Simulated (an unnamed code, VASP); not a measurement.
Two plane-wave programs on MoSeO

```xyz
3
Lattice="3.0577 0.0000 0.0000 -1.5289 2.6481 0.0000 0.0000 0.0000 30.1550" Properties=species:S:1:pos:R:3 pbc="T T T"
Mo    0.0000    1.7654    9.2174
O     1.5289    0.8827   10.3199
Se    1.5289    0.8827    7.4628
```

Alike in both runs: task single point; functional r2SCAN; k mesh 12 × 12 × 1; no spin polarisation.

|  | VASP | unnamed code |
| --- | --- | --- |
| version | VASP 6.6.1 | unnamed code |
| potentials or method | VASP PAW PBE potentials, release 64 (Mo_sv, O, Se) | plane waves, PAW |
| plane-wave cutoff (eV) | 520 | 500 |
| occupations | gaussian, width 0.01 eV | fixed |
| valence electrons in the cell | 26 | 36 |

The unnamed code gave:

| Quantity | Value |
| --- | --- |
| gap on the k mesh at the Fermi level (eV) | 0.87 |
| rms of the force components (eV/Å) | 0.001 |

Q: Which values does VASP return?

A: gap on the k mesh at the Fermi level (eV): 0.88; rms of the force components (eV/Å): 0.028.

VASP's potentials were made for PBE, not for r2SCAN. Atom by atom the forces differ by 0.029 eV/Å (rms over components). VASP's potentials hold 26 valence electrons a cell and the unnamed code's 36, so a difference there can come from the potentials and not from the codes.

Run times:

|  | VASP | unnamed code |
| --- | --- | --- |
| wall time | not given | 17 s |
| run on | 1 core | 2 threads |
| processor | Intel Xeon Platinum 8488C (Sapphire Rapids) | Arm Neoverse V1 |
| launch command | `mpirun -np 1 vasp_std > vasp.out` | `dft run input.yaml --threads 2 --pin off --max-ram 2764MiB --backend cpu --events-out ev --progress --plain --runs-dir out` |

Each run was timed once on a shared host, so it is rough. A run may also have computed things that aren't shown. The unnamed code was a development build.
